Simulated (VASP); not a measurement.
A run of VASP 6.6.1 is set up as follows.

INCAR

```
  PREC = Accurate
  ENCUT = 500
  EDIFF = 1E-6
  ISMEAR = 0
  SIGMA = 0.1
  LREAL = F
  LASPH = T
  NELM = 120
  ALGO = Normal
  ISIF = 2
  LWAVE = F
  LCHARG = T
  GGA = PE
  LELF = T
  LVHAR = T
  NBANDS = 20
  GGA_COMPAT = F
```

Contents of KPOINTS:

```
regular mesh
0
Gamma
  6 6 6
```

Contents of POSCAR:

```
Al3BP2
1.0
    2.5725367900      1.4852548100      4.0675106400
   -2.5725367900      1.4852548100      4.0675106400
    0.0000000000     -2.9705096100      4.0675106400
Al B P
3 1 2
Direct
    0.0000000000      0.5000000000      0.0000000000
    0.5000000000      0.0000000000      0.0000000000
    0.0000000000      0.0000000000      0.5000000000
    0.0000000000      0.0000000000      0.0000000000
    0.6254743900      0.6254743900      0.6254743900
    0.3745256100      0.3745256100      0.3745256100
```

Potentials or basis: VASP PAW PBE potentials, release 64 (Al, B, P).

Command:

```console
$ cat potpaw_PBE.64/Al/POTCAR potpaw_PBE.64/B/POTCAR potpaw_PBE.64/P/POTCAR > POTCAR
$ mpirun -np 1 vasp_std > vasp.out
```

Question: What does it give for the band gap on the k mesh?

Answer: Zero (bands 11 and 12 overlap by 2.43 eV).

Question: Estimate the largest force.

Answer: 0.162 eV/Å.

Question: Predict the pressure.

Answer: -5.5 GPa.

Stress tensor (GPa, compression positive):
```
  0.58   0.00   0.00
  0.00   0.58   0.00
  0.00   0.00 -17.74
```

Caveat: the stress differs along the axes, from -18 to 1 GPa.

Time and hardware: the PBE single point behind this (6 atoms in its input) took 69 s on one MPI rank of Intel Xeon 8481C. The host was shared with other jobs, which can slow a run.
